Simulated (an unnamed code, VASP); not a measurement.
BN: VASP beside the unnamed code

```
CELL_PARAMETERS angstrom
2.50435 0.00000 0.00000
0.00000 7.01909 0.00000
0.00000 0.00000 26.56709
ATOMIC_POSITIONS crystal
B 0.00000 0.75000 0.28356
B 0.50000 0.25000 0.30844
B 0.50000 0.75000 0.36325
B 0.00000 0.25000 0.39201
B 0.00000 0.75000 0.44438
B 0.50000 0.25000 0.47403
B 0.50000 0.75000 0.52597
B 0.00000 0.25000 0.55562
B 0.00000 0.75000 0.60799
B 0.50000 0.25000 0.63675
B 0.50000 0.75000 0.69156
B 0.00000 0.25000 0.71644
N 0.00000 0.25000 0.28481
N 0.50000 0.75000 0.30701
N 0.50000 0.25000 0.36565
N 0.00000 0.75000 0.38930
N 0.00000 0.25000 0.44726
N 0.50000 0.75000 0.47104
N 0.50000 0.25000 0.52896
N 0.00000 0.75000 0.55274
N 0.00000 0.25000 0.61070
N 0.50000 0.75000 0.63435
N 0.50000 0.25000 0.69299
N 0.00000 0.75000 0.71519
```

Alike in both runs: functional PBEsol; k mesh 11 × 4 × 1; occupations gaussian, width 0.05 eV; no spin polarisation.

The unnamed code relaxed the structure, and its values are those at the end. VASP's run is a single point on that final structure, the one shown.

|  | VASP | unnamed code |
| --- | --- | --- |
| version | VASP 6.6.1 | unnamed code |
| potentials or method | VASP PAW PBE potentials, release 64 (B, N) | scalar-relativistic, plane waves, PAW |
| plane-wave cutoff (eV) | 520 | 420 |
| valence electrons in the cell | 96 | 96 |

The unnamed code gave:

- gap on the k mesh at the Fermi level (eV): 0.03
- least direct gap on the mesh (eV): 0.04
- rms of the force components (eV/Å): 0.001

Question: Which values does VASP return?

Answer: gap on the k mesh at the Fermi level (eV): 0.03; least direct gap on the mesh (eV): 0.04; rms of the force components (eV/Å): 0.006.

VASP's potentials were made for PBE, not for PBEsol. The unnamed code's warnings: xc potential rough in thin density.

Time and hardware:

- unnamed code: 294 s of wall time on 2 threads of an Intel Xeon Platinum 8375C (Ice Lake), started by `dft run input.yaml --threads 2 --pin off --max-ram 5120MiB --backend cpu --events-out ev --progress --plain --runs-dir out`.

Each run was timed once on a shared host, so it is rough. The unnamed code's time covers its whole relaxation, of 7 steps. The unnamed code was a development build. These times show the scale of the cost.
